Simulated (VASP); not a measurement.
Wanted: the native input for a VASP 6.6.1 run.

| Property | Result |
| --- | --- |
| Task | single point |
| Functional | PBE |
| Potentials or basis | VASP PAW PBE potentials, release 64 (Zr_sv, Ta_pv, N) |
| Cutoff | 520 eV |
| k mesh | 6 × 6 × 4 |
| Occupations | gaussian, width 0.1 eV |
| Spin | collinear spin |
| Starting moments | [0.0, 0.0, 1.0, 1.0, 0.0, 0.0] μB |
| Dipole correction | no |
| Further INCAR settings | ALGO = Normal; EDIFF = 1e-06; NBANDS = 41 |

The structure of ZrTaN lies in POSCAR:

```
ZrTaN
1.0
    3.5123314200      0.0000000000      0.0000000000
    0.0000000000      3.5123314200      0.0000000000
    0.0000000000      0.0000000000      6.6100430400
Zr Ta N
2 2 2
Direct
    0.0000000000      0.0000000000      0.7500000000
    0.0000000000      0.0000000000      0.2500000000
    0.5000000000      0.5000000000      0.0000000000
    0.5000000000      0.5000000000      0.5000000000
    0.5000000000      0.0000000000      0.5000000000
    0.0000000000      0.5000000000      0.0000000000
```

The cell was generated, and may not be a known phase.

The input as run:

INCAR

```
SYSTEM = ZrTaN
PREC = Accurate
ENCUT = 520
EDIFF = 1E-6
ISMEAR = 0
SIGMA = 0.1
LREAL = .False.
LASPH = .True.
NELM = 150
ALGO = Normal
ISIF = 2
LWAVE = .False.
LCHARG = .False.
ISPIN = 2
MAGMOM = 0 0 1 1 0 0
LORBIT = 11
LMAXMIX = 4
GGA = PE
NBANDS = 41
```

KPOINTS

```
regular mesh
0
Gamma
  6 6 4
  0 0 0
```

Potentials or basis: VASP PAW PBE potentials, release 64 (Zr_sv, Ta_pv, N).

Run with:

```sh
$ cat potpaw_PBE.64/Zr_sv/POTCAR potpaw_PBE.64/Ta_pv/POTCAR potpaw_PBE.64/N/POTCAR > POTCAR
$ mpirun -np 1 vasp_std > vasp.out
```

Results of the run:

* Pressure: 67.3 GPa
* Band gap on the k mesh: zero (filled and empty bands overlap)
* Net moment: 0.00 μB per cell
* Valence electrons inside the program's atomic spheres: Zr 9.94; Ta 9.61; N 3.98

Caveat: the stress differs along the axes, from 10 to 96 GPa; spin-orbit coupling is left out, which moves the levels of the heavy elements.

Wall time 120 s on 1 thread of Intel(R) Xeon(R) 6975P-C (Granite Rapids), with other jobs on the host, peak memory 0.31 GiB.
